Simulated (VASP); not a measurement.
# Ga2PdS2 (P4/mmm) in VASP: single point with PBE

Aim: the single point of Ga2PdS2 with PBE.

All numbers are computed with VASP 6.6.1; they aren't measurements. Logs are shortened: lines on timing, memory, paths and dates and some standing lists are left out, and cuts for length are marked.

## 1. The cell of the first run

Symmetry: P4/mmm, No. 123, tetragonal system. The conventional cell has a = 3.595 Å, b = 3.595 Å, c = 9.469 Å, α = 90.00°, β = 90.00°, γ = 90.00°. Within 3.1 Å of Ga (site symmetry 4mm) lie 1 Pd at 2.37 Å and 1 S at 2.37 Å. Pd (site symmetry 4/mmm) has 2 Ga at 2.37 Å within 3.1 Å. Within 3.1 Å of S (site symmetry 4/mmm) lie 2 Ga at 2.37 Å and 4 S at 2.54 Å. S (site symmetry 4/mmm) has 8 S at 2.54 to 3.59 Å and 8 Ga at 3.47 Å within 3.6 Å.

The cell was generated, and may not be a known phase.

## 2. Single point, PBE

Contents of INCAR:

```
SYSTEM = Ga2PdS2
ALGO = Normal
EDIFF = 1E-6
ENCUT = 500
GGA = PE
GGA_COMPAT = .False.
ISIF = 2
ISMEAR = 0
LASPH = .True.
LCHARG = .False.
LREAL = .False.
LWAVE = .False.
NBANDS = 32
NELM = 120
PREC = Accurate
SIGMA = 0.15
```

Contents of KPOINTS:

```
k-points
0
Gamma
  3 3 2
  0 0 0
```

Contents of POSCAR:

```
Ga2PdS2
1.0
    3.5949401561      0.0000000000      0.0000000000
    0.0000000000      3.5949401561      0.0000000000
    0.0000000000      0.0000000000      9.4687393156
Ga Pd S
2 1 2
Direct
    0.0000000000      0.0000000000      0.2499139930
    0.0000000000      0.0000000000      0.7500860070
    0.0000000000      0.0000000000      0.0000000000
    0.0000000000      0.0000000000      0.5000000000
    0.5000000000      0.5000000000      0.5000000000
```

Potentials or basis: VASP PAW PBE potentials, release 64 (Ga_d, Pd, S).

Launch:

```
$ cat potpaw_PBE.64/Ga_d/POTCAR potpaw_PBE.64/Pd/POTCAR potpaw_PBE.64/S/POTCAR > POTCAR
$ mpirun -np 1 vasp_std > vasp.out
```

OUTCAR:

```text
SYSTEM = Ga2PdS2
   EDIFF = 1E-6
   ENCUT = 500
   GGA = PE
   ISIF = 2
   ISMEAR = 0
   LASPH = .True.
   LREAL = .False.
   NELM = 120
   PREC = Accurate

 ion  position               nearest neighbor table
   1  0.000  0.000  0.250-   3 2.37   4 2.37
   2  0.000  0.000  0.750-   3 2.37   4 2.37
   3  0.000  0.000  0.000-   1 2.37   2 2.37
   4  0.000  0.000  0.500-   1 2.37   2 2.37   5 2.54   5 2.54   5 2.54   5 2.54
   5  0.500  0.500  0.500-   4 2.54   4 2.54   4 2.54   4 2.54

  LATTYP: Found a simple tetragonal cell.
 ALAT       =     3.5949401561
 C/A-ratio  =     2.6339073544

  Lattice vectors:

 A1 = (   3.5949401561,   0.0000000000,   0.0000000000)
 A2 = (   0.0000000000,   3.5949401561,   0.0000000000)
 A3 = (   0.0000000000,   0.0000000000,   9.4687393156)

Analysis of symmetry for initial positions (statically):
=====================================================================
 Subroutine PRICEL returns:
 Original cell was already a primitive cell.

 Routine SETGRP: Setting up the symmetry group for a
 simple tetragonal supercell.

 Subroutine GETGRP returns: Found 16 space group operations
 (whereof 16 operations were pure point group operations)
 out of a pool of 16 trial point group operations.

The static configuration has the point symmetry D_4h.

Analysis of symmetry for dynamics (positions and initial velocities):
=====================================================================
 Subroutine PRICEL returns:
 Original cell was already a primitive cell.

 Routine SETGRP: Setting up the symmetry group for a
 simple tetragonal supercell.

 Subroutine GETGRP returns: Found 16 space group operations
 (whereof 16 operations were pure point group operations)
 out of a pool of 16 trial point group operations.

The dynamic configuration has the point symmetry D_4h.

 Subroutine INISYM returns: Found 16 space group operations
 (whereof 16 operations are pure point group operations),
 and found     1 'primitive' translations

----------------------------------------------------------------------------------------

                                     Primitive cell

  volume of cell :     122.3701

  direct lattice vectors                    reciprocal lattice vectors
[... 72 lines left out ...]
   ENCUT  =  500.0 eV  36.75 Ry    6.06 a.u.   6.55  6.55 17.26*2*pi/ulx,y,z
   NELM   =    120;   NELMIN=  2; NELMDL= -5     # of ELM steps
   EDIFF  = 0.1E-05   stopping-criterion for ELM
   LREAL  =      F    real-space projection
   EDIFFG = 0.1E-04   stopping-criterion for IOM
   NSW    =      0    number of steps for IOM
   IBRION =     -1    ionic relax: 0-MD 1-quasi-New 2-CG
   NFREE  =      0    steps in history (QN), initial steepest desc. (CG)
   ISIF   =      2    stress and relaxation
   ISYM   =      2    0-nonsym 1-usesym 2-fastsym
   POTIM  = 0.5000    time-step for ionic-motion
   TEBEG  =    0.0;   TEEND  =   0.0 temperature during run
   PSTRESS=    0.0 pullay stress
   NELECT =      48.0000    total number of electrons
   NUPDOWN=      -1.0000    fix difference up-down
   EMIN   =  10.00;   EMAX   =-10.00  energy-range for DOS
   EFERMI =   0.00;   METHOD = LEGACY
   ISMEAR =     0;   SIGMA  =   0.15  broadening in eV -4-tet -1-fermi 0-gaus
   EFERMI_NEDOS =   21; number of points for ismear=-14 and -15
   IALGO  =     38    algorithm
   IMIX   =      4    mixing-type and parameters
     AMIX     =   0.40;   BMIX     =  1.00
     AMIX_MAG =   1.60;   BMIX_MAG =  1.00
  volume/ion in A,a.u.               =      24.47       165.16
  Fermi-wavevector in a.u.,A,eV,Ry     =   1.198386  2.264621 19.539723  1.436129
  Thomas-Fermi vector in A             =   2.334276
   LORBIT       =      0    0 simple, 1 ext, 2 COOP (PROOUT), +10 PAW based schemes
   GGA     = PE    functional components
   LHFCALC =     F    Hartree Fock is set to
   AEXX    =    0.0000 exact exchange contribution
   IVDW    =     0    specifies the selected vdW correction
   LEPSILON=     F    determine dielectric tensor
   LRPA    =     F    only Hartree local field effects (RPA)
 non-spin polarized calculation
 Gauss-broadening in eV      SIGMA  =   0.15
  energy-cutoff  :      500.00
  volume of cell :      122.37
 maximum number of plane-waves:      3131
 NGX is ok and might be reduce to    28

 number of electron      48.0000032 magnetization

 Free energy of the ion-electron system (eV)
  ---------------------------------------------------
  ext. energy  EPLUGINS =         0.00000000
  ---------------------------------------------------
  free energy    TOTEN  =       -17.07786513 eV

  energy without entropy =      -17.04992836  energy(sigma->0) =      -17.06389674

 E-fermi :   3.8580     XC(G=0):  -9.2522

 val. band max:        3.7180365917   @ k =   0.3333   0.0000   0.5000
 cond. band min:       3.9101222397   @ k =   0.3333   0.0000   0.0000
 fundamental gap:      0.1920856480
 Fermi energy:         3.8579761321

 k-point     1 :       0.0000    0.0000    0.0000
  band No.  band energies     occupation
      1     -12.4573      2.00000
      2     -11.6027      2.00000
      3     -11.6023      2.00000
      4     -11.5683      2.00000
      5     -11.5486      2.00000
      6     -11.5485      2.00000
[... 199 lines left out ...]
     31       7.5775      0.00000
     32       8.6006      0.00000

------------------------ aborting loop because EDIFF is reached ----------------------------------------

  FORCE on cell =-STRESS in cart. coord.  units (eV):
  Direction    XX          YY          ZZ          XY          YZ          ZX
  --------------------------------------------------------------------------------------
  -------------------------------------------------------------------------------------
  Total       -0.3428273     -0.3428273      0.7754029      0.0000000     -0.0000000      0.0000000
  in kB       -4.4885954     -4.4885954     10.1522548      0.0000000     -0.0000000      0.0000000
  external PRESSURE =       0.3916880 kB  Pullay stress =       0.0000000 kB

 VOLUME and BASIS-vectors are now :
 -----------------------------------------------------------------------------
  energy-cutoff  :      500.00
  volume of cell :      122.37
      direct lattice vectors                 reciprocal lattice vectors
     3.594940156  0.000000000  0.000000000     0.278168747  0.000000000  0.000000000
     0.000000000  3.594940156  0.000000000     0.000000000  0.278168747  0.000000000
     0.000000000  0.000000000  9.468739316     0.000000000  0.000000000  0.105610680

 POSITION                                       TOTAL-FORCE (eV/Angst)
 -----------------------------------------------------------------------------------
      0.00000      0.00000      2.36637        -0.000000      0.000000     -0.050233
      0.00000      0.00000      7.10237         0.000000      0.000000      0.050233
      0.00000      0.00000      0.00000         0.000000      0.000000      0.000000
      0.00000      0.00000      4.73437         0.000000      0.000000      0.000000
      1.79747      1.79747      4.73437         0.000000      0.000000      0.000000
 -----------------------------------------------------------------------------------
    total drift:                               -0.000000     -0.000000      0.000000

  FREE ENERGIE OF THE ION-ELECTRON SYSTEM (eV)
  ---------------------------------------------------
  free  energy   TOTEN  =       -17.0778651272 eV

  energy  without entropy=      -17.0499283563  energy(sigma->0) =      -17.06389674
```

OSZICAR:

```text
N       E                     dE             d eps       ncg     rms          rms(c)
DAV:   1     0.401152845203E+03    0.40115E+03   -0.21373E+04   424   0.193E+03
DAV:   2     0.367246632150E+02   -0.36443E+03   -0.34524E+03   408   0.537E+02
DAV:   3    -0.150923281636E+02   -0.51817E+02   -0.48842E+02   480   0.138E+02
DAV:   4    -0.176703924400E+02   -0.25781E+01   -0.25622E+01   448   0.339E+01
DAV:   5    -0.177578949693E+02   -0.87503E-01   -0.87482E-01   472   0.580E+00    0.144E+01
DAV:   6    -0.171769970784E+02    0.58090E+00   -0.15768E+00   496   0.118E+01    0.846E+00
DAV:   7    -0.171475248508E+02    0.29472E-01   -0.98078E-01   416   0.567E+00    0.302E+00
DAV:   8    -0.170844141832E+02    0.63111E-01   -0.34709E-01   448   0.335E+00    0.633E-01
DAV:   9    -0.170781145478E+02    0.62996E-02   -0.44500E-02   440   0.115E+00    0.265E-01
DAV:  10    -0.170777046002E+02    0.40995E-03   -0.47402E-03   480   0.464E-01    0.111E-01
DAV:  11    -0.170778401287E+02   -0.13553E-03   -0.53497E-04   488   0.178E-01    0.701E-02
DAV:  12    -0.170778550411E+02   -0.14912E-04   -0.59602E-05   448   0.459E-02    0.209E-02
DAV:  13    -0.170778653416E+02   -0.10301E-04   -0.16306E-05   504   0.239E-02    0.507E-03
DAV:  14    -0.170778651272E+02    0.21443E-06   -0.10445E-06   312   0.680E-03
   1 F= -.17077865E+02 E0= -.17063897E+02  d E =-.279368E-01
```

stdout:

```text
POSCAR found type information on POSCAR GaPdS
 POSCAR found :  3 types and       5 ions
 scaLAPACK will be used
 LDA part: xc-table for (Slater+PW92), standard interpolation
 POSCAR, INCAR and KPOINTS ok, starting setup
 FFT: planning ... GRIDC
 FFT: planning ... GRID_SOFT
 FFT: planning ... GRID
 WAVECAR not read
 entering main loop
```

Run time: 30 s. Hardware: 1 thread of Intel Xeon 8481C, shared host; peak memory 0.23 GiB.

What came out:

| Quantity | Value |
| --- | --- |
| Free energy | -17.0779 eV |
| Pressure | 0.0 GPa |
| Largest force | 0.050 eV/Å |
| Band gap on the k mesh | zero (bands 24 and 25 overlap by 1.85 eV) |

Forces on the atoms (eV/Å):
```
Ga   0.000  0.000 -0.050
Ga   0.000  0.000  0.050
Pd   0.000  0.000  0.000
S    0.000  0.000  0.000
S    0.000  0.000  0.000
```

Levels at points of the mesh, in eV from the Fermi level:
```csv
k point,band 21,band 22,band 23,band 24,band 25,band 26
"(0.00, 0.00, 0.00)",-2.14,-1.26,-1.20,-1.00,2.56,2.56
"(0.00, 0.00, 0.50)",-2.13,-1.26,-1.03,1.42,1.58,2.57
```

Caveat: the k points lie up to 0.58 Å⁻¹ apart, too coarse for converged energies and pressures of a metal.

The gap in the log of VASP goes by the Fermi energy; the results here count the filled bands.